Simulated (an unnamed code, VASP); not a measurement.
# CsCl: VASP beside the unnamed code

POSCAR

```
CsCl
1.0
    4.2879200000      0.0000000000      0.0000000000
    0.0000000000      4.2879200000      0.0000000000
    0.0000000000      0.0000000000      4.2879200000
Cs Cl
1 1
Direct
    0.0000000000      0.0000000000      0.0000000000
    0.5000000000      0.5000000000      0.5000000000
```

File INCAR.step1:

```
PREC     = Accurate       # precision mode
ENCUT    = 550            # plane-wave cutoff, eV
ISMEAR   = 0              # smearing method
SIGMA    = 0.05           # smearing width, eV
LREAL    = False          # projectors in reciprocal space
LASPH    = True           # aspherical terms in the spheres
NELM     = 120            # most SCF steps
NBANDS   = 15             # bands
GGA      = PE             # functional
ALGO     = Normal         # electronic algorithm
EDIFF    = 1E-5           # SCF threshold, eV
LWAVE    = True           # write WAVECAR
LCHARG   = False          # write CHGCAR
GGA_COMPAT= False
```

File INCAR.step2:

```
PREC     = Accurate       # precision mode
ENCUT    = 550            # plane-wave cutoff, eV
EDIFF    = 1E-6           # SCF threshold, eV
ISMEAR   = 0              # smearing method
SIGMA    = 0.05           # smearing width, eV
LREAL    = False          # projectors in reciprocal space
LASPH    = True           # aspherical terms in the spheres
NELM     = 120            # most SCF steps
ALGO     = Normal         # electronic algorithm
ISIF     = 2              # what is computed and relaxed
LWAVE    = False          # write WAVECAR
LCHARG   = False          # write CHGCAR
METAGGA  = R2SCAN         # meta-GGA
LMIXTAU  = True         
NBANDS   = 15             # bands
ISTART   = 1            
GGA_COMPAT= False
```

The input KPOINTS:

```
regular mesh
0
Gamma
  6 6 6
```

Input for the unnamed code:

```yaml
crystal:
  lattice:
    - [4.28792, 0.0, 0.0]
    - [0.0, 4.28792, 0.0]
    - [0.0, 0.0, 4.28792]
  atoms:
    - { symbol: Cs, position: [0.0, 0.0, 0.0] }
    - { symbol: Cl, position: [0.5, 0.5, 0.5] }
basis:
  ecutwfc: 500
kpoints:
  mp_grid: { grid: [6, 6, 6] }
hamiltonian:
  xc: r2scan
scf:
  occupations: { method: gaussian, width: 0.05 }
output:
  forces: true
  stress: true
  eigenvalues: true
```

Change from the starting cell: strain +0.040 along x and y, +0.040 along z, atoms carried along.

Alike in both runs: task single point; functional r2SCAN; k mesh 6 × 6 × 6; occupations gaussian, width 0.05 eV; no spin polarisation.

|  | VASP | unnamed code |
| --- | --- | --- |
| version | VASP 6.6.1 | unnamed code |
| potentials or method | VASP PAW PBE potentials, release 64 (Cs_sv, Cl) | scalar-relativistic, plane waves, PAW |
| plane-wave cutoff (eV) | 550 | 500 |
| valence electrons in the cell | 16 | 16 |

|  | VASP | unnamed code | unnamed code less VASP |
| --- | --- | --- | --- |
| gap on the k mesh at the Fermi level (eV) | 5.51 | 5.52 | +0.012 |
| least direct gap on the mesh (eV) | 5.51 | 5.52 | +0.012 |
| pressure (GPa) | -1.4 | -1.5 | -0.02 |

VASP's potentials were made for PBE, not for r2SCAN. With one functional, cell and mesh, what is left measures potentials, basis and numerics.

Neither program's run includes spin-orbit coupling.

Run times:

|  | VASP | unnamed code |
| --- | --- | --- |
| wall time | not given | 4 s |
| run on | 1 core | 1 thread |
| processor | Intel Xeon 8259CL | Arm Neoverse V1 |
| launch command | `mpirun -np 1 vasp_std > vasp.out` | `dft run input.yaml --threads 1 --pin off --max-ram 2560MiB --backend cpu --events-out ev --progress --plain --runs-dir out` |

Each time is that of a single run on a host shared with other jobs, which can slow it. A run may also have computed things that aren't shown. The unnamed code was a development build. These times show the scale of the cost.
